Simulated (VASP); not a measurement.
Wanted: the native input for a VASP 6.6.1 run.

- Task: single point
- Functional: r2SCAN
- Potentials or basis: VASP PAW PBE potentials, release 64 (Al, Fe)
- Cutoff: 520 eV
- k mesh: 12 × 12 × 12
- Occupations: gaussian, width 0.1 eV
- Spin: no spin polarisation
- Dipole correction: no
- Further INCAR settings: ALGO = Normal; EDIFF = 1e-06; NBANDS = 22

AlFe3:

```
CELL_PARAMETERS angstrom
3.63929 0.00000 0.00000
0.00000 3.63929 0.00000
0.00000 0.00000 3.63929
ATOMIC_POSITIONS crystal
Al 0.00000 0.00000 0.00000
Fe 0.00000 0.50000 0.50000
Fe 0.50000 0.00000 0.50000
Fe 0.50000 0.50000 0.00000
```

The input as run:

POSCAR

```
AlFe3
1.0
    3.6392911100      0.0000000000      0.0000000000
    0.0000000000      3.6392911100      0.0000000000
    0.0000000000      0.0000000000      3.6392911100
Al Fe
1 3
Direct
    0.0000000000      0.0000000000      0.0000000000
    0.0000000000      0.5000000000      0.5000000000
    0.5000000000      0.0000000000      0.5000000000
    0.5000000000      0.5000000000      0.0000000000
```

INCAR.step1

```
SYSTEM = AlFe3
PREC     = Accurate       ! precision mode
ENCUT    = 520            ! plane-wave cutoff, eV
ISMEAR   = 0              ! smearing method
SIGMA    = 0.1            ! smearing width, eV
LREAL    = .FALSE.        ! projectors in reciprocal space
LASPH    = .TRUE.         ! aspherical terms in the spheres
NELM     = 80             ! most SCF steps
NBANDS   = 22             ! bands
GGA      = PE             ! functional
ALGO     = Normal         ! electronic algorithm
EDIFF    = 1E-4           ! SCF threshold, eV
LWAVE    = .TRUE.         ! write WAVECAR
LCHARG   = .FALSE.        ! write CHGCAR
```

INCAR.step2

```
SYSTEM = AlFe3
PREC     = Accurate       ! precision mode
ENCUT    = 520            ! plane-wave cutoff, eV
EDIFF    = 1E-6           ! SCF threshold, eV
ISMEAR   = 0              ! smearing method
SIGMA    = 0.1            ! smearing width, eV
LREAL    = .FALSE.        ! projectors in reciprocal space
LASPH    = .TRUE.         ! aspherical terms in the spheres
NELM     = 80             ! most SCF steps
ALGO     = Normal         ! electronic algorithm
ISIF     = 2              ! what is computed and relaxed
LWAVE    = .FALSE.        ! write WAVECAR
LCHARG   = .FALSE.        ! write CHGCAR
METAGGA  = R2SCAN         ! meta-GGA
LMIXTAU  = .TRUE.       
NBANDS   = 22             ! bands
ISTART   = 1
```

KPOINTS

```
Automatic mesh
0
G
  12 12 12
  0 0 0
```

Potentials or basis: VASP PAW PBE potentials, release 64 (Al, Fe).

Run with:

```console
$ cat potpaw_PBE.64/Al/POTCAR potpaw_PBE.64/Fe/POTCAR > POTCAR
$ cp INCAR.step1 INCAR
$ mpirun -np 1 vasp_std > vasp.out
$ cp INCAR.step2 INCAR
$ mpirun -np 1 vasp_std > vasp.out
```

It gave:

```
Pressure               : -19.7 GPa
Band gap on the k mesh : zero (an odd number of electrons rules out a gap without spin polarisation)
```

Caveat: the cell stands under tension; the PAW data sets were made with another functional, which shifts forces and pressure a little; the run has no spin polarisation.

Wall time 2.6 min on 1 thread of Intel(R) Xeon(R) 6975P-C (Granite Rapids), with other jobs on the host, peak memory 0.21 GiB.
